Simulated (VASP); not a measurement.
**In: electric field gradients with PBE**

Crystal: In.

```
In
1.0
     3.08684    0.00000    0.00000
     0.00000    3.08684    0.00000
     0.00000    0.00000    3.08684
In
1
Direct
  0.00000 0.00000 0.00000
```

```
Program                : VASP 6.6.1
Task                   : electric field gradients
Functional             : PBE
Potentials or basis    : VASP PAW PBE potentials, release 64 (In_d)
Cutoff                 : 520 eV
k mesh                 : 12 × 12 × 12
Occupations            : fermi-dirac, width 0.03 eV
Spin                   : no spin polarisation
Dipole correction      : no
Further INCAR settings : ALGO = Normal; EDIFF = 1e-08; NBANDS = 12
```

The pressure is 0.0 GPa.

Levels at points of the mesh, in eV from the Fermi level:
| k point | band 2 | band 3 | band 4 | band 5 | band 6 | band 7 | band 8 | band 9 | band 10 | band 11 |
| --- | --- | --- | --- | --- | --- | --- | --- | --- | --- | --- |
| (0.00, 0.00, 0.00) | -14.87 | -14.21 | -14.21 | -14.21 | -8.78 | 7.16 | 7.16 | 7.16 | 10.32 | 10.32 |
| (0.50, 0.00, 0.00) | -14.41 | -14.39 | -14.39 | -14.20 | -5.31 | -3.19 | 10.10 | 10.10 | 12.63 | 12.63 |
| (0.50, 0.50, 0.00) | -14.61 | -14.37 | -14.37 | -14.02 | -1.69 | -0.52 | -0.52 | 3.92 | 13.45 | 15.14 |
| (0.50, 0.50, 0.50) | -14.62 | -14.62 | -14.01 | -14.01 | 2.10 | 2.10 | 2.10 | 2.53 | 7.13 | 7.13 |

It took 9.1 s on 1 thread of Intel(R) Xeon(R) 6975P-C (Granite Rapids) (shared host), peak memory 0.15 GiB.

Caveat: without QUAD_EFG the Cq values of the log hold for a quadrupole moment of 1 mb, not for the nuclei; spin-orbit coupling is left out, which moves the levels of the heavy elements.
